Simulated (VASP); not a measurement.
# NaEuC4 (F-43m) in VASP: notebook, part 2 of 2

VASP 6.6.1. Earlier steps stand in the parts before.

### 4 Single point, PBE, collinear spin, ferromagnetic start

This run uses another cell than the first one, of 12.40 Å³/atom, 0.997 times its volume.

File INCAR:

```
SYSTEM = NaEuC4
  PREC = Accurate
  ENCUT = 520
  EDIFF = 1E-7
  ISMEAR = 0
  SIGMA = 0.1
  LREAL = .FALSE.
  LASPH = .TRUE.
  NELM = 150
  ALGO = Normal
  ISIF = 2
  LWAVE = .FALSE.
  LCHARG = .FALSE.
  ISPIN = 2
  MAGMOM = 0 7.07 0 0 0 0
  LORBIT = 11
  LMAXMIX = 6
  GGA = PE
  NBANDS = 33
```

File KPOINTS:

```
Automatic mesh
0
G
  10 10 10
  0 0 0
```

File POSCAR:

```
NaEuC4
1.0
    0.0000000000      3.3384099056      3.3384099056
    3.3384099056      0.0000000000      3.3384099056
    3.3384099056      3.3384099056      0.0000000000
Na Eu C
1 1 4
Direct
    0.5000000000      0.5000000000      0.5000000000
    0.2500000000      0.2500000000      0.2500000000
    0.9171445498      0.9171445498      0.2485663505
    0.9171445498      0.2485663505      0.9171445498
    0.2485663505      0.9171445498      0.9171445498
    0.9171445498      0.9171445498      0.9171445498
```

Potentials or basis: VASP PAW PBE potentials, release 64 (Na_pv, Eu, C).

Launch:

```console
cat potpaw_PBE.64/Na_pv/POTCAR potpaw_PBE.64/Eu/POTCAR potpaw_PBE.64/C/POTCAR > POTCAR
mpirun -np 1 vasp_std > vasp.out
```

OUTCAR:

```text
SYSTEM = NaEuC4
   PREC = Accurate
   ENCUT = 520
   EDIFF = 1E-7
   ISMEAR = 0
   LREAL = .FALSE.
   LASPH = .TRUE.
   NELM = 150
   ISIF = 2
   ISPIN = 2
   LORBIT = 11
   GGA = PE

 ion  position               nearest neighbor table
   1  0.500  0.500  0.500-   2 2.89   2 2.89   2 2.89   2 2.89
   2  0.250  0.250  0.250-   3 2.73   4 2.73   3 2.73   5 2.73   4 2.73   5 2.73   6 2.73   6 2.73
                             6 2.73   3 2.73   4 2.73   5 2.73   1 2.89   1 2.89   1 2.89   1 2.89
   3  0.917  0.917  0.249-   4 1.56   5 1.56   6 1.56   2 2.73   2 2.73   2 2.73
   4  0.917  0.249  0.917-   3 1.56   5 1.56   6 1.56   2 2.73   2 2.73   2 2.73
   5  0.249  0.917  0.917-   3 1.56   4 1.56   6 1.56   2 2.73   2 2.73   2 2.73
   6  0.917  0.917  0.917-   3 1.56   4 1.56   5 1.56   2 2.73   2 2.73   2 2.73

  LATTYP: Found a face centered cubic cell.
 ALAT       =     6.6768198112

  Lattice vectors:

 A1 = (   0.0000000000,   3.3384099056,   3.3384099056)
 A2 = (   3.3384099056,   0.0000000000,   3.3384099056)
 A3 = (   3.3384099056,   3.3384099056,   0.0000000000)

Analysis of symmetry for initial positions (statically):
=====================================================================
 Subroutine PRICEL returns:
 Original cell was already a primitive cell.

 Routine SETGRP: Setting up the symmetry group for a
 face centered cubic supercell.

 Subroutine GETGRP returns: Found 24 space group operations
 (whereof 24 operations were pure point group operations)
 out of a pool of 48 trial point group operations.

The static configuration has the point symmetry T_d .

Analysis of symmetry for dynamics (positions and initial velocities):
=====================================================================
 Subroutine PRICEL returns:
 Original cell was already a primitive cell.

 Routine SETGRP: Setting up the symmetry group for a
 face centered cubic supercell.

[... 186 lines left out ...]
      2     -20.7881      1.00000
      3     -20.7881      1.00000
      4     -20.7881      1.00000
      5     -16.3508      1.00000
      6     -16.3508      1.00000
[... 829 lines left out ...]
     31      10.3116      0.00000
     32      10.6625      0.00000

 [... further k-points ...]

 spin component 2

 k-point     1 :       0.0000    0.0000    0.0000
  band No.  band energies     occupation
      1     -34.7042      1.00000
      2     -20.7769      1.00000
      3     -20.7769      1.00000
      4     -20.7769      1.00000
      5     -15.9918      1.00000
      6     -14.2686      1.00000
[... 829 lines left out ...]
     31      10.4880      0.00000
     32      11.1178      0.00000

 [... further k-points ...]

 [bands above 32 left out]

------------------------ aborting loop because EDIFF is reached ----------------------------------------

  FORCE on cell =-STRESS in cart. coord.  units (eV):
  Direction    XX          YY          ZZ          XY          YZ          ZX
  --------------------------------------------------------------------------------------
  -------------------------------------------------------------------------------------
  Total        0.1444265      0.1444265      0.1444265      0.0000000      0.0000000      0.0000000
  in kB        3.1096278      3.1096278      3.1096278      0.0000000      0.0000000      0.0000000
  external PRESSURE =       3.1096278 kB  Pullay stress =       0.0000000 kB

 VOLUME and BASIS-vectors are now :
 -----------------------------------------------------------------------------
  energy-cutoff  :      520.00
  volume of cell :       74.41
      direct lattice vectors                 reciprocal lattice vectors
     0.000000000  3.338409906  3.338409906    -0.149771902  0.149771902  0.149771902
     3.338409906  0.000000000  3.338409906     0.149771902 -0.149771902  0.149771902
     3.338409906  3.338409906  0.000000000     0.149771902  0.149771902 -0.149771902

 POSITION                                       TOTAL-FORCE (eV/Angst)
 -----------------------------------------------------------------------------------
      3.33841      3.33841      3.33841        -0.000000     -0.000000     -0.000000
      1.66920      1.66920      1.66920        -0.000000     -0.000000     -0.000000
      3.89162      3.89162      6.12361         0.072740      0.072740     -0.072740
      3.89162      6.12361      3.89162         0.072740     -0.072740      0.072740
      6.12361      3.89162      3.89162        -0.072740      0.072740      0.072740
      6.12361      6.12361      6.12361        -0.072740     -0.072740     -0.072740
 -----------------------------------------------------------------------------------
    total drift:                               -0.000000     -0.000000     -0.000000

  FREE ENERGIE OF THE ION-ELECTRON SYSTEM (eV)
  ---------------------------------------------------
  free  energy   TOTEN  =       -43.3774849570 eV

  energy  without entropy=      -43.3516343687  energy(sigma->0) =      -43.36455966

 total charge

# of ion       s       p       d       f       tot
--------------------------------------------------
    1        0.065   5.989   0.000   0.000   6.054
    2        2.022   5.739   0.482   6.471  14.715
    3        0.886   1.514   0.000   0.000   2.400
    4        0.886   1.514   0.000   0.000   2.400
    5        0.886   1.514   0.000   0.000   2.400
    6        0.886   1.514   0.000   0.000   2.400
--------------------------------------------------
tot          5.630  17.784   0.482   6.471  30.368

 magnetization (x)

# of ion       s       p       d       f       tot
--------------------------------------------------
    1        0.007   0.003   0.000   0.000   0.011
    2       -0.014  -0.109   0.089   6.363   6.329
    3       -0.027  -0.075   0.000   0.000  -0.102
    4       -0.027  -0.075   0.000   0.000  -0.102
    5       -0.027  -0.075   0.000   0.000  -0.102
    6       -0.027  -0.075   0.000   0.000  -0.102
--------------------------------------------------
tot         -0.116  -0.406   0.089   6.363   5.930
```

OSZICAR:

```text
N       E                     dE             d eps       ncg     rms          rms(c)
DAV:   1     0.295176713208E+03    0.29518E+03   -0.15986E+04  9102   0.462E+03
DAV:   2     0.377786964835E+01   -0.29140E+03   -0.25939E+03  8684   0.575E+02
DAV:   3    -0.402142869591E+02   -0.43992E+02   -0.42816E+02  9363   0.150E+02
[... 20 lines left out ...]
DAV:  24    -0.433774831283E+02    0.12793E-06   -0.19100E-05 11800   0.834E-02    0.686E-02
DAV:  25    -0.433774831451E+02   -0.16830E-07   -0.10996E-05 10247   0.659E-02    0.445E-02
DAV:  26    -0.433774836174E+02   -0.47234E-06   -0.10304E-06 10352   0.103E-02    0.334E-02
DAV:  27    -0.433774849468E+02   -0.13294E-05   -0.12049E-06  8111   0.196E-02    0.922E-03
DAV:  28    -0.433774849570E+02   -0.10223E-07   -0.23574E-07  7221   0.772E-03
   1 F= -.43377485E+02 E0= -.43364560E+02  d E =-.258506E-01  mag=     5.9999
```

Wall time 9.1 min (1 thread of Oxide Virtual Turin-like, shared host); peak memory 0.34 GiB.

Results:

- Free energy: -43.3775 eV
- Pressure: 0.3 GPa
- Largest force: 0.126 eV/Å
- Band gap on the k mesh: zero (filled and empty bands overlap)
- Net moment: 6.00 μB per cell
- Site moments: Na +0.01; Eu +6.33; C -0.10 μB
- Valence electrons inside the program's atomic spheres: Na 6.05; Eu 14.71; C 2.40

Forces on the atoms (eV/Å):
```
Na   0.000  0.000  0.000
Eu   0.000  0.000  0.000
C    0.073  0.073 -0.073
C    0.073 -0.073  0.073
C   -0.073  0.073  0.073
C   -0.073 -0.073 -0.073
```

Caveat: spin-orbit coupling is left out, which moves the levels of the heavy elements; without U or exact exchange the f levels are misplaced, which can close gaps and shift moments and volumes. The state reached can hang on the start; a lower one may exist.

### 5 Overview

```tsv
cell	k mesh	gap on the mesh (eV)	pressure (GPa)	moment (μB)	largest force (eV/Å)
a = 4.727 Å, angles 60.0°, 6 atoms	4 × 4 × 4	none	0.0	6.00	0.12
a = 5.201 Å, angles 60.0°, 6 atoms	4 × 4 × 4	none	-17.7	7.82	1.16
a = 4.721 Å, angles 60.0°, 6 atoms	10 × 10 × 10	none	0.3	6.00	0.13
```

Alike in all rows: task single point; level PBE; potentials or basis VASP PAW PBE potentials, release 64 (Na_pv, Eu, C); spin collinear, ferromagnetic start; cutoff (eV) 520; smearing gaussian 0.1 eV.

Caveats: some runs use coarse meshes; spin-orbit coupling is left out, which moves the levels of the heavy elements; without U or exact exchange the f levels are misplaced, which can close gaps and shift moments and volumes; forces of over 1 eV/Å act on the atoms, so gaps and moduli don't describe the material at rest (some runs).

Total energies depend on the potentials used, so only differences within one code and one set of settings carry meaning.
